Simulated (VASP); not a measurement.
# W2SeS3 (an interface model) in VASP: single point with PBEsol+D3(BJ)

Aim: the single point of W2SeS3 (an interface model) with PBEsol+D3(BJ).

Program: VASP 6.6.1. These are calculated values, not measurements. Logs are shortened: lines on timing, memory, paths and dates and some standing lists are left out, and cuts for length are marked.

## (1) The cell of the first run

The cell holds layers of an interface, 6 atoms: a = 3.153 Å, b = 3.153 Å, c = 24.540 Å, α = 90.00°, β = 90.00°, γ = 120.00°.

## (2) Single point, PBEsol+D3(BJ)

INCAR

```
SYSTEM = W2SeS3
PREC = Accurate ; ENCUT = 400
EDIFF = 1E-6 ; ISMEAR = 0
SIGMA = 0.04 ; LREAL = .False.
LASPH = .True. ; NELM = 120
ALGO = Normal ; ISIF = 2
LWAVE = .False. ; LCHARG = .False.
LDIPOL = .True. ; IDIPOL = 3
DIPOL = 0.5 0.5 0.499 ; GGA = PS
IVDW = 12 ; NBANDS = 35
GGA_COMPAT = .False. ; NELMDL = -8
```

KPOINTS

```
Automatic mesh
0
Gamma
  12 12 1
  0 0 0
```

POSCAR

```
W2SeS3
1.0
    3.1525916915      0.0000000000      0.0000000000
   -1.5762958458      2.7302244926      0.0000000000
    0.0000000000      0.0000000000     24.5400000000
S W Se
3 2 1
Direct
    0.6666666667      0.3333333333      0.3148210402
    0.6666666667      0.3333333333      0.4418927969
    0.0000000000      0.0000000000      0.5540369172
    0.3333333333      0.6666666667      0.3784743877
    0.3333333333      0.6666666667      0.6169963145
    0.0000000000      0.0000000000      0.6872585761
```

Potentials or basis: VASP PAW PBE potentials, release 64 (S, W_sv, Se).

Run with:

```sh
$ cat potpaw_PBE.64/S/POTCAR potpaw_PBE.64/W_sv/POTCAR potpaw_PBE.64/Se/POTCAR > POTCAR
$ mpirun -np 1 vasp_std > vasp.out
```

OUTCAR:

```text
SYSTEM = W2SeS3
   PREC = Accurate
   ENCUT = 400
   EDIFF = 1E-6
   ISMEAR = 0
   LREAL = .False.
   LASPH = .True.
   NELM = 120
   ISIF = 2
   GGA = PS
   IVDW = 12
   NELMDL = -8
 IVDW          = 12

 ion  position               nearest neighbor table
   1  0.667  0.333  0.315-   4 2.40   4 2.40   4 2.40
   2  0.667  0.333  0.442-   4 2.39   4 2.39   4 2.39
   3  0.000  0.000  0.554-   5 2.39   5 2.39   5 2.39
   4  0.333  0.667  0.378-   2 2.39   2 2.39   2 2.39   1 2.40   1 2.40   1 2.40
   5  0.333  0.667  0.617-   3 2.39   3 2.39   3 2.39   6 2.51   6 2.51   6 2.51
   6  0.000  0.000  0.687-   5 2.51   5 2.51   5 2.51

  LATTYP: Found a hexagonal cell.
 ALAT       =     3.1525916915
 C/A-ratio  =     7.7840717738

  Lattice vectors:

 A1 = (   3.1525916915,   0.0000000000,   0.0000000000)
 A2 = (  -1.5762958458,   2.7302244926,   0.0000000000)
 A3 = (   0.0000000000,   0.0000000000,  24.5400000000)

Analysis of symmetry for initial positions (statically):
=====================================================================
 Subroutine PRICEL returns:
 Original cell was already a primitive cell.

 Routine SETGRP: Setting up the symmetry group for a
 hexagonal supercell.

 Subroutine GETGRP returns: Found  6 space group operations
 (whereof  6 operations were pure point group operations)
 out of a pool of 24 trial point group operations.

The static configuration has the point symmetry C_3v.

Analysis of symmetry for dynamics (positions and initial velocities):
=====================================================================
 Subroutine PRICEL returns:
 Original cell was already a primitive cell.

 Routine SETGRP: Setting up the symmetry group for a
 hexagonal supercell.

 Subroutine GETGRP returns: Found  6 space group operations
 (whereof  6 operations were pure point group operations)
 out of a pool of 24 trial point group operations.

The dynamic configuration has the point symmetry C_3v.

 Subroutine INISYM returns: Found  6 space group operations
 (whereof  6 operations are pure point group operations),
 and found     1 'primitive' translations

----------------------------------------------------------------------------------------

                                     Primitive cell

  volume of cell :     211.2227

  direct lattice vectors                    reciprocal lattice vectors
     3.152591692  0.000000000  0.000000000     0.317199339  0.183135124  0.000000000
    -1.576295846  2.730224493  0.000000000     0.000000000  0.366270247  0.000000000
     0.000000000  0.000000000 24.540000000     0.000000000  0.000000000  0.040749796

  length of vectors
[... 97 lines left out ...]
   EMIN   =  10.00;   EMAX   =-10.00  energy-range for DOS
   EFERMI =   0.00;   METHOD = LEGACY
   ISMEAR =     0;   SIGMA  =   0.04  broadening in eV -4-tet -1-fermi 0-gaus
   EFERMI_NEDOS =   21; number of points for ismear=-14 and -15
   IALGO  =     38    algorithm
   IMIX   =      4    mixing-type and parameters
     AMIX     =   0.40;   BMIX     =  1.00
     AMIX_MAG =   1.60;   BMIX_MAG =  1.00
  volume/ion in A,a.u.               =      35.20       237.57
  Fermi-wavevector in a.u.,A,eV,Ry     =   1.026036  1.938926 14.323518  1.052749
  Thomas-Fermi vector in A             =   2.159907
   LORBIT       =      0    0 simple, 1 ext, 2 COOP (PROOUT), +10 PAW based schemes
   GGA     = PS    functional components
   LHFCALC =     F    Hartree Fock is set to
   AEXX    =    0.0000 exact exchange contribution
   IVDW    =    12    specifies the selected vdW correction
   LEPSILON=     F    determine dielectric tensor
   LRPA    =     F    only Hartree local field effects (RPA)
 non-spin polarized calculation
 Gauss-broadening in eV      SIGMA  =   0.04
  energy-cutoff  :      400.00
  volume of cell :      211.22
 maximum number of plane-waves:      3862
 NGX is ok and might be reduce to    24
   NGX = 11   NGY = 11   NGZ = 81

 dipolmoment           0.000000      0.000000      0.000031 electrons x Angstroem

 number of electron      51.9999993 magnetization

 dipolmoment           0.000000      0.000000     -0.032306 electrons x Angstroem

 Free energy of the ion-electron system (eV)
  ---------------------------------------------------
  ext. energy  EPLUGINS =         0.00000000
  ---------------------------------------------------
  free energy    TOTEN  =       -49.38906201 eV

  energy without entropy =      -49.38906201  energy(sigma->0) =      -49.38906201

 E-fermi :   1.8135     XC(G=0):  -6.0374

 val. band max:        1.4753704725   @ k =   0.0000   0.0000   0.0000
 cond. band min:       2.4935981351   @ k =   0.1667   0.1667   0.0000
 fundamental gap:      1.0182276626
 Fermi energy:         1.8135038293

 k-point     1 :       0.0000    0.0000    0.0000
  band No.  band energies     occupation
      1     -73.1005      2.00000
      2     -73.0158      2.00000
      3     -37.3786      2.00000
      4     -37.3395      2.00000
      5     -37.1903      2.00000
      6     -37.1903      2.00000
[... 711 lines left out ...]
     34       6.5199      0.00000
     35       6.5321      0.00000

------------------------ aborting loop because EDIFF is reached ----------------------------------------

 vacuum level on the upper side and lower side of the slab       (xc-potential included)        -0.346         0.251

 Edisp (eV)   -2.04531

 E8    (eV) :    -1.3646

  FORCE on cell =-STRESS in cart. coord.  units (eV):
  Direction    XX          YY          ZZ          XY          YZ          ZX
  --------------------------------------------------------------------------------------
  -------------------------------------------------------------------------------------
  Total       0.15462     0.15462     0.15160    -0.00000    -0.00000     0.00000
  in kB       1.17284     1.17284     1.14991    -0.00000    -0.00000     0.00000
  external pressure =        1.17 kB  Pullay stress =        0.00 kB

 VOLUME and BASIS-vectors are now :
 -----------------------------------------------------------------------------
  energy-cutoff  :      400.00
  volume of cell :      211.22
      direct lattice vectors                 reciprocal lattice vectors
     3.152591692  0.000000000  0.000000000     0.317199339  0.183135124  0.000000000
    -1.576295846  2.730224493  0.000000000     0.000000000  0.366270247  0.000000000
     0.000000000  0.000000000 24.540000000     0.000000000  0.000000000  0.040749796

 POSITION                                       TOTAL-FORCE (eV/Angst)
 -----------------------------------------------------------------------------------
      1.57630      0.91007      7.72571        -0.000000     -0.000000     -0.020233
      1.57630      0.91007     10.84405         0.000000      0.000000      0.017643
      0.00000      0.00000     13.59607        -0.000000      0.000000     -0.021014
     -0.00000      1.82015      9.28776         0.000000      0.000000     -0.001084
     -0.00000      1.82015     15.14109         0.000000      0.000000     -0.041364
      0.00000      0.00000     16.86533        -0.000000      0.000000      0.066051
 -----------------------------------------------------------------------------------
    total drift:                                0.000000      0.000000     -0.000286

  FREE ENERGIE OF THE ION-ELECTRON SYSTEM (eV)
  ---------------------------------------------------
  free  energy   TOTEN  =       -51.4343671115 eV

  energy  without entropy=      -51.4343671115  energy(sigma->0) =      -51.43436711

 vacuum level on the upper side and lower side of the slab         5.838         6.513
```

OSZICAR:

```text
N       E                     dE             d eps       ncg     rms          rms(c)
DAV:   1     0.419784618934E+03    0.41978E+03   -0.25057E+04  1602   0.109E+03
DAV:   2    -0.226272947106E+02   -0.44241E+03   -0.43018E+03  1686   0.313E+02
DAV:   3    -0.509056177485E+02   -0.28278E+02   -0.27941E+02  1673   0.783E+01
[... 21 lines left out ...]
DAV:  25    -0.493890491076E+02   -0.76093E-05   -0.16591E-07  1017   0.146E-03    0.117E-03
DAV:  26    -0.493890553990E+02   -0.62914E-05   -0.18423E-07  1039   0.113E-03    0.503E-04
DAV:  27    -0.493890601681E+02   -0.47691E-05   -0.23793E-07  1068   0.810E-04    0.264E-04
DAV:  28    -0.493890614042E+02   -0.12361E-05   -0.41414E-08   869   0.561E-04    0.135E-04
DAV:  29    -0.493890620125E+02   -0.60830E-06   -0.36237E-08   872   0.429E-04
   1 F= -.51434367E+02 E0= -.51434367E+02  d E =-.144856E-34
```

stdout:

```text
POSCAR found type information on POSCAR S W Se
 POSCAR found :  3 types and       6 ions
 scaLAPACK will be used
 -----------------------------------------------------------------------------
|                                                                             |
|                                                                             |
|     You enforced a specific xc type in the INCAR file but a different       |
|     I HOPE YOU KNOW WHAT YOU ARE DOING!                                     |
|                                                                             |
 -----------------------------------------------------------------------------

 LDA part: xc-table for (Slater+PW92), standard interpolation
 POSCAR, INCAR and KPOINTS ok, starting setup
 FFT: planning ... GRIDC
 FFT: planning ... GRID_SOFT
 FFT: planning ... GRID
 WAVECAR not read
 entering main loop
```

Wall time 2.5 min (1 thread of Intel Xeon Platinum 8375C at 2.90GHz (Ice Lake), shared host); peak memory 0.34 GiB.

Results:

* Free energy: -51.4344 eV
* Largest force: 0.066 eV/Å
* Band gap on the k mesh: 1.02 eV (least direct gap 1.88 eV)
* Dispersion energy per atom: -0.341 eV

Forces on the atoms (eV/Å):
```
S    0.000  0.000 -0.020
S    0.000  0.000  0.018
S    0.000  0.000 -0.021
W    0.000  0.000 -0.001
W    0.000  0.000 -0.041
Se   0.000  0.000  0.066
```

Levels at points of the mesh, in eV from the valence-band top:
| k point | band 22 | band 23 | band 24 | band 25 | band 26 | band 27 | band 28 | band 29 | band 30 | band 31 |
| --- | --- | --- | --- | --- | --- | --- | --- | --- | --- | --- |
| (0.00, 0.00, 0.00) | -2.30 | -1.76 | -1.76 | -1.15 | 0.00 | 2.23 | 2.23 | 2.43 | 2.43 | 2.57 |
| (0.50, 0.00, 0.00) | -2.60 | -1.93 | -1.79 | -1.46 | -1.44 | 2.29 | 2.37 | 2.47 | 2.69 | 3.04 |

Caveat: the PAW data sets were made with another functional, which shifts forces and pressure a little; spin-orbit coupling is left out, which moves the levels of the heavy elements.
